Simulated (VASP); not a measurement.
W:

```
CELL_PARAMETERS angstrom
-1.58234 1.58234 1.58234
1.58234 -1.58234 1.58234
1.58234 1.58234 -1.58234
ATOMIC_POSITIONS crystal
W 0.00000 0.00000 0.00000
```

```yaml
Program: VASP 6.6.1
Task: relaxation of cell and atoms
Functional: PBE
Potentials_or_basis: VASP PAW PBE potentials, release 64 (W_sv)
Cutoff: 500 eV
k_mesh: 18 × 18 × 18
Occupations: methfessel-paxton, width 0.2 eV
Spin: no spin polarisation
```

At the start: pressure 6.2 GPa; volume 15.85 Å³/atom.

Question: Where does the relaxation end?

Answer: Over 4 steps the energy falls by 5.9 meV/atom and the volume is 16.16 Å³/atom (+2.0 %); space group Im-3m (No. 229, to 0.1 Å) before and after.

Step by step:
```csv
step,energy change (eV),largest force (eV/Å),pressure (GPa),volume (Å³)
1,0.0000,0.0000,6.22,15.85
2,0.0622,0.0000,-17.96,17.30
3,-0.0059,0.0000,-0.18,16.17
4,-0.0059,0.0000,-0.01,16.16
```

Final structure:
```cif
data_structure
_symmetry_space_group_name_H-M 'P 1'
_symmetry_Int_Tables_number 1
_cell_length_a 2.7585
_cell_length_b 2.7585
_cell_length_c 2.7585
_cell_angle_alpha 109.471
_cell_angle_beta 109.471
_cell_angle_gamma 109.471
_cell_volume 16.16
loop_
_atom_site_label
_atom_site_type_symbol
_atom_site_fract_x
_atom_site_fract_y
_atom_site_fract_z
_atom_site_occupancy
W1 W 0.00000 0.00000 0.00000 1
```

Time and hardware: the PBE cell relaxation behind this took 75 s of wall time on one MPI rank of Intel Xeon 8481C. Command: `mpirun -np 1 vasp_std > vasp.out`. The host was shared with other jobs, which can slow a run.
